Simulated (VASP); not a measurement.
# Mg2NiSe3 (P-6m2) in VASP: single point with PBE

Aim: the single point of Mg2NiSe3 with PBE.

All numbers are computed with VASP 6.6.1; they aren't measurements. Logs are shortened: lines on timing, memory, paths and dates and some standing lists are left out, and cuts for length are marked.

## 1. The cell of the first run

Symmetry: P-6m2, No. 187, hexagonal system. Conventional cell: a = 3.833 Å, b = 3.833 Å, c = 18.111 Å, α = 90.00°, β = 90.00°, γ = 120.00°. Mg (site symmetry 3m) has 6 Se at 2.74 Å and 2 Mg at 3.24 Å within 3.6 Å. Within 3.6 Å of Mg (site symmetry 3m) lie 6 Se at 2.74 to 2.76 Å and 1 Ni at 2.87 Å and 1 Mg at 3.24 Å. Ni (site symmetry 3m) has 6 Se at 2.53 to 2.58 Å and 1 Ni at 2.64 Å and 1 Mg at 2.87 Å within 3.3 Å. Se (site symmetry 3m) has 6 Mg at 2.74 Å within 3.6 Å. Within 3.4 Å of Se (site symmetry -6m2) lie 6 Ni at 2.58 Å and 6 Se at 3.38 Å. Within 3.4 Å of Se (site symmetry 3m) lie 3 Ni at 2.53 Å and 3 Mg at 2.76 Å and 3 Se at 3.38 Å. Within 3.6 Å of Se (site symmetry -6m2) lie 6 Mg at 2.74 Å.

## 2. Single point, PBE, collinear spin, antiferromagnetic start

INCAR

```
SYSTEM = Mg2NiSe3
PREC = Accurate ; ENCUT = 520
EDIFF = 1E-7 ; ISMEAR = 0
SIGMA = 0.2 ; LREAL = .FALSE.
LASPH = .TRUE. ; NELM = 150
ALGO = Normal ; ISIF = 2
LWAVE = .FALSE. ; LCHARG = .TRUE.
ISPIN = 2 ; MAGMOM = 0 0 0 0 0.9 -0.9 0 0 0 -0.11 0.11 0
LORBIT = 11 ; LMAXMIX = 4
GGA = PE ; LELF = .TRUE.
LVHAR = .TRUE. ; NBANDS = 48
```

KPOINTS

```
Automatic mesh
0
G
  6 6 2
  0 0 0
```

POSCAR

```
Mg2NiSe3
1.0
    3.8331902053      0.0000000000      0.0000000000
   -1.9165951027      3.3196400954      0.0000000000
    0.0000000000      0.0000000000     18.1113920000
Mg Ni Se
4 2 6
Direct
    0.0000000000      0.0000000000      0.5894550000
    0.0000000000      0.0000000000      0.2315670000
    0.0000000000      0.0000000000      0.7684320000
    0.0000000000      0.0000000000      0.4105460000
    0.0000000000      0.0000000000      0.0729260000
    0.0000000000      0.0000000000      0.9270730000
    0.3333333333      0.6666666667      0.6790810000
    0.3333333333      0.6666666667      0.9999990000
    0.3333333333      0.6666666667      0.3209190000
    0.6666666667      0.3333333333      0.8592270000
    0.6666666667      0.3333333333      0.1407730000
    0.6666666667      0.3333333333      0.5000010000
```

Potentials or basis: VASP PAW PBE potentials, release 64 (Mg, Ni, Se).

The run is started by

```console
$ cat potpaw_PBE.64/Mg/POTCAR potpaw_PBE.64/Ni/POTCAR potpaw_PBE.64/Se/POTCAR > POTCAR
$ mpirun -np 1 vasp_std > vasp.out
```

OUTCAR:

```text
SYSTEM = Mg2NiSe3
   PREC = Accurate
   ENCUT = 520
   EDIFF = 1E-7
   ISMEAR = 0
   LREAL = .FALSE.
   LASPH = .TRUE.
   NELM = 150
   ISIF = 2
   ISPIN = 2
   LORBIT = 11
   GGA = PE

 ion  position               nearest neighbor table
   1  0.000  0.000  0.589-  12 2.74  12 2.74  12 2.74   7 2.74   7 2.74   7 2.74   4 3.24   3 3.24

   2  0.000  0.000  0.232-   9 2.74   9 2.74   9 2.74  11 2.76  11 2.76  11 2.76   5 2.87   4 3.24

   3  0.000  0.000  0.768-   7 2.74   7 2.74   7 2.74  10 2.76  10 2.76  10 2.76   6 2.87   1 3.24
[... 7 lines left out ...]
   7  0.333  0.667  0.679-   3 2.74   3 2.74   3 2.74   1 2.74   1 2.74   1 2.74
   8  0.333  0.667  1.000-   6 2.58   6 2.58   6 2.58   5 2.58   5 2.58   5 2.58
   9  0.333  0.667  0.321-   2 2.74   2 2.74   2 2.74   4 2.74   4 2.74   4 2.74
  10  0.667  0.333  0.859-   6 2.53   6 2.53   6 2.53   3 2.76   3 2.76   3 2.76
  11  0.667  0.333  0.141-   5 2.53   5 2.53   5 2.53   2 2.76   2 2.76   2 2.76
  12  0.667  0.333  0.500-   1 2.74   1 2.74   1 2.74   4 2.74   4 2.74   4 2.74

  LATTYP: Found a hexagonal cell.
 ALAT       =     3.8331902053
 C/A-ratio  =     4.7248873732

  Lattice vectors:

 A1 = (   3.8331902053,   0.0000000000,   0.0000000000)
 A2 = (  -1.9165951027,   3.3196400954,   0.0000000000)
 A3 = (   0.0000000000,   0.0000000000,  18.1113920000)

Analysis of symmetry for initial positions (statically):
=====================================================================
 Subroutine PRICEL returns:
 Original cell was already a primitive cell.

 Routine SETGRP: Setting up the symmetry group for a
 hexagonal supercell.

 Subroutine GETGRP returns: Found 12 space group operations
 (whereof 12 operations were pure point group operations)
 out of a pool of 24 trial point group operations.

The static configuration has the point symmetry D_3h.

Analysis of symmetry for dynamics (positions and initial velocities):
=====================================================================
 Subroutine PRICEL returns:
 Original cell was already a primitive cell.

 Routine SETGRP: Setting up the symmetry group for a
 hexagonal supercell.

 Subroutine GETGRP returns: Found 12 space group operations
 (whereof 12 operations were pure point group operations)
 out of a pool of 24 trial point group operations.

The dynamic configuration has the point symmetry D_3h.

Analysis of structural, dynamic, and magnetic symmetry:
=====================================================================
 Subroutine PRICEL returns:
 Original cell was already a primitive cell.

 Routine SETGRP: Setting up the symmetry group for a
 hexagonal supercell.

 Subroutine GETGRP returns: Found 12 space group operations
 (whereof 12 operations were pure point group operations)
 out of a pool of 24 trial point group operations.

The overall configuration has the point symmetry D_3h.

 Subroutine INISYM returns: Found 12 space group operations
 (whereof 12 operations are pure point group operations),
 and found     1 'primitive' translations

----------------------------------------------------------------------------------------

                                     Primitive cell

  volume of cell :     230.4641

  direct lattice vectors                    reciprocal lattice vectors
     3.833190205  0.000000000  0.000000000     0.260879306  0.150618737  0.000000000
    -1.916595103  3.319640095  0.000000000     0.000000000  0.301237475  0.000000000
     0.000000000  0.000000000 18.111392000     0.000000000  0.000000000  0.055213868

  length of vectors
     3.833190205  3.833190205 18.111392000     0.301237475  0.301237475  0.055213868

  position of ions in fractional coordinates (direct lattice)
     0.000000000  0.000000000  0.589455000
     0.000000000  0.000000000  0.231567000
     0.000000000  0.000000000  0.768432000
     0.000000000  0.000000000  0.410546000
     0.000000000  0.000000000  0.072926000
     0.000000000  0.000000000  0.927073000
     0.333333333  0.666666667  0.679081000
     0.333333333  0.666666667  0.999999000
[... 75 lines left out ...]
   LNONCOLLINEAR =      F non collinear calculations
   LSORBIT =      F    spin-orbit coupling
   LASPH  =      T    aspherical Exc in radial PAW
   ENCUT  =  520.0 eV  38.22 Ry    6.18 a.u.   7.13  7.13 33.68*2*pi/ulx,y,z
   NELM   =    150;   NELMIN=  2; NELMDL= -5     # of ELM steps
   EDIFF  = 0.1E-06   stopping-criterion for ELM
   LREAL  =      F    real-space projection
   EDIFFG = 0.1E-05   stopping-criterion for IOM
   NSW    =      0    number of steps for IOM
   IBRION =     -1    ionic relax: 0-MD 1-quasi-New 2-CG
   NFREE  =      0    steps in history (QN), initial steepest desc. (CG)
   ISIF   =      2    stress and relaxation
   ISYM   =      2    0-nonsym 1-usesym 2-fastsym
   POTIM  = 0.5000    time-step for ionic-motion
   TEBEG  =    0.0;   TEEND  =   0.0 temperature during run
   PSTRESS=    0.0 pullay stress
   NELECT =      64.0000    total number of electrons
   NUPDOWN=      -1.0000    fix difference up-down
   EMIN   =  10.00;   EMAX   =-10.00  energy-range for DOS
   EFERMI =   0.00;   METHOD = LEGACY
   ISMEAR =     0;   SIGMA  =   0.20  broadening in eV -4-tet -1-fermi 0-gaus
   EFERMI_NEDOS =   21; number of points for ismear=-14 and -15
   IALGO  =     38    algorithm
   IMIX   =      4    mixing-type and parameters
     AMIX     =   0.40;   BMIX     =  1.00
     AMIX_MAG =   1.60;   BMIX_MAG =  1.00
  volume/ion in A,a.u.               =      19.21       129.60
  Fermi-wavevector in a.u.,A,eV,Ry     =   1.068072  2.018363 15.521216  1.140777
  Thomas-Fermi vector in A             =   2.203708
   LORBIT       =     11    0 simple, 1 ext, 2 COOP (PROOUT), +10 PAW based schemes
   GGA     = PE    functional components
   LHFCALC =     F    Hartree Fock is set to
   AEXX    =    0.0000 exact exchange contribution
   IVDW    =     0    specifies the selected vdW correction
   LEPSILON=     F    determine dielectric tensor
   LRPA    =     F    only Hartree local field effects (RPA)
 spin polarized calculation
 Gauss-broadening in eV      SIGMA  =   0.20
  energy-cutoff  :      520.00
  volume of cell :      230.46
 maximum number of plane-waves:      6258
 NGX is ok and might be reduce to    30

 number of electron      63.9999968 magnetization       0.0000000

 Free energy of the ion-electron system (eV)
  ---------------------------------------------------
  ext. energy  EPLUGINS =         0.00000000
  ---------------------------------------------------
  free energy    TOTEN  =       -48.17612072 eV

  energy without entropy =      -48.15453792  energy(sigma->0) =      -48.16532932

 E-fermi :   4.8821     XC(G=0):  -9.8985

 val. band max:        4.7927745289   @ k =   0.0000   0.0000   0.5000
 cond. band min:       5.0497812576   @ k =   0.1667   0.0000   0.0000
 fundamental gap:      0.2570067287
 Fermi energy:         4.8821412434

 spin component 1

 k-point     1 :       0.0000    0.0000    0.0000
  band No.  band energies     occupation
      1      -9.8263      1.00000
      2      -9.0586      1.00000
      3      -9.0464      1.00000
      4      -8.5539      1.00000
      5      -8.4121      1.00000
      6      -7.9827      1.00000
[... 647 lines left out ...]
     43      10.7506      0.00000
     44      10.8981      0.00000
 Fermi energy:         4.8821412434

 spin component 2

 k-point     1 :       0.0000    0.0000    0.0000
  band No.  band energies     occupation
      1      -9.8265      1.00000
      2      -9.0593      1.00000
      3      -9.0457      1.00000
      4      -8.5539      1.00000
      5      -8.4122      1.00000
      6      -7.9825      1.00000
[... 647 lines left out ...]
     43      10.7507      0.00000
     44      10.8976      0.00000
 [bands above 44 left out]

------------------------ aborting loop because EDIFF is reached ----------------------------------------

  FORCE on cell =-STRESS in cart. coord.  units (eV):
  Direction    XX          YY          ZZ          XY          YZ          ZX
  --------------------------------------------------------------------------------------
  -------------------------------------------------------------------------------------
  Total       -0.0555535     -0.0555535     -0.3032035      0.0000000      0.0000000     -0.0000000
  in kB       -0.3862058     -0.3862058     -2.1078595      0.0000000      0.0000000     -0.0000000
  external PRESSURE =      -0.9600903 kB  Pullay stress =       0.0000000 kB

 VOLUME and BASIS-vectors are now :
 -----------------------------------------------------------------------------
  energy-cutoff  :      520.00
  volume of cell :      230.46
      direct lattice vectors                 reciprocal lattice vectors
     3.833190205  0.000000000  0.000000000     0.260879306  0.150618737  0.000000000
    -1.916595103  3.319640095  0.000000000     0.000000000  0.301237475  0.000000000
     0.000000000  0.000000000 18.111392000     0.000000000  0.000000000  0.055213868

 POSITION                                       TOTAL-FORCE (eV/Angst)
 -----------------------------------------------------------------------------------
      0.00000      0.00000     10.67585        -0.000000      0.000000      0.006786
      0.00000      0.00000      4.19400        -0.000000      0.000000     -0.005682
      0.00000      0.00000     13.91737        -0.000000      0.000000      0.005682
      0.00000      0.00000      7.43556        -0.000000      0.000000     -0.006786
      0.00000      0.00000      1.32079         0.000000     -0.000000      0.012774
      0.00000      0.00000     16.79058         0.000000      0.000000     -0.012774
     -0.00000      2.21309     12.29910        -0.000000     -0.000000     -0.000520
     -0.00000      2.21309     18.11137        -0.000000      0.000000      0.000000
     -0.00000      2.21309      5.81229         0.000000     -0.000000      0.000520
      1.91660      1.10655     15.56180         0.000000     -0.000000     -0.008819
      1.91660      1.10655      2.54959         0.000000     -0.000000      0.008819
      1.91660      1.10655      9.05571        -0.000000      0.000000      0.000000
 -----------------------------------------------------------------------------------
    total drift:                                0.000000     -0.000000      0.007789

  FREE ENERGIE OF THE ION-ELECTRON SYSTEM (eV)
  ---------------------------------------------------
  free  energy   TOTEN  =       -48.1761207179 eV

  energy  without entropy=      -48.1545379192  energy(sigma->0) =      -48.16532932

 total charge

# of ion       s       p       d       tot
------------------------------------------
    1        0.142   0.123   0.034   0.300
    2        0.145   0.125   0.034   0.304
    3        0.145   0.125   0.034   0.304
    4        0.142   0.123   0.034   0.300
    5        0.364   0.384   8.355   9.102
    6        0.364   0.384   8.355   9.102
    7        1.437   2.482   0.014   3.933
    8        1.486   2.211   0.061   3.758
    9        1.437   2.482   0.014   3.933
   10        1.447   2.384   0.040   3.871
   11        1.447   2.384   0.040   3.871
   12        1.436   2.485   0.013   3.934
--------------------------------------------------
tot          9.991  15.692  17.028  42.710

 magnetization (x)

# of ion       s       p       d       tot
------------------------------------------
    1       -0.000  -0.000  -0.000  -0.001
    2        0.002   0.003   0.001   0.006
    3       -0.002  -0.003  -0.001  -0.006
    4        0.000   0.000   0.000   0.001
    5       -0.004  -0.008   0.766   0.754
    6        0.004   0.008  -0.766  -0.754
    7       -0.001  -0.006  -0.000  -0.007
    8        0.000   0.000   0.000   0.000
    9        0.001   0.006   0.000   0.007
   10       -0.013  -0.082  -0.001  -0.096
   11        0.013   0.082   0.001   0.096
   12        0.000   0.000   0.000   0.000
--------------------------------------------------
tot          0.000   0.000   0.000   0.000
```

Run time: 10 min. Hardware: 1 thread of Intel Xeon 8481C, shared host; peak memory 0.59 GiB.

Results:

```yaml
Free_energy: -48.1761 eV
Pressure: -0.1 GPa
Largest_force: 0.013 eV/Å
Band_gap_on_the_k_mesh: 0.26 eV (least direct gap 0.42 eV)
Net_moment: 0.00 μB per cell
Site_moments: Mg -0.00, +0.01, -0.01, +0.00; Ni +0.75, -0.75; Se -0.01, +0.00, +0.01, -0.10, +0.10 (each value once) μB
Valence_electrons_inside_the_program's_atomic_spheres: Mg 0.30; Ni 9.10; Se 3.93, 3.76, 3.87 (each value once)
```

Forces on the atoms (eV/Å):
```
Mg   0.000  0.000  0.007
Mg   0.000  0.000 -0.006
Mg   0.000  0.000  0.006
Mg   0.000  0.000 -0.007
Ni   0.000  0.000  0.013
Ni   0.000  0.000 -0.013
Se   0.000  0.000 -0.001
Se   0.000  0.000  0.000
Se   0.000  0.000  0.001
Se   0.000  0.000 -0.009
Se   0.000  0.000  0.009
Se   0.000  0.000  0.000
```

Stress tensor (GPa, compression positive):
```
-0.04  0.00  0.00
 0.00 -0.04  0.00
 0.00  0.00 -0.21
```

Levels at points of the mesh, in eV from the valence-band top:
Spin up:
```
           k point  band 30  band 31  band 32  band 33  band 34  band 35
(0.00, 0.00, 0.00)    -0.56     0.00     0.00     1.08     1.08     1.61
(0.50, 0.00, 0.00)    -1.24    -0.60    -0.48     0.54     0.98     1.87
(0.00, 0.00, 0.50)    -0.84     0.00     0.00     1.08     1.08     1.98
(0.50, 0.00, 0.50)    -1.24    -0.60    -0.50     0.49     0.98     2.05
```
Spin down:
| k point | band 28 | band 29 | band 30 | band 31 | band 32 | band 33 | band 34 | band 35 | band 36 | band 37 |
| --- | --- | --- | --- | --- | --- | --- | --- | --- | --- | --- |
| (0.00, 0.00, 0.00) | -1.08 | -0.85 | -0.56 | 0.00 | 0.00 | 1.08 | 1.08 | 1.61 | 2.71 | 2.80 |
| (0.50, 0.00, 0.00) | -1.39 | -1.28 | -1.24 | -0.60 | -0.48 | 0.54 | 0.98 | 1.87 | 1.89 | 2.60 |
| (0.00, 0.00, 0.50) | -1.12 | -1.00 | -0.84 | 0.00 | 0.00 | 1.08 | 1.08 | 1.98 | 2.36 | 2.83 |
| (0.50, 0.00, 0.50) | -1.40 | -1.28 | -1.24 | -0.60 | -0.50 | 0.49 | 0.98 | 2.05 | 2.27 | 2.61 |

Caveat: the antiferromagnetic order is the one typed at the start, and another may lie lower.
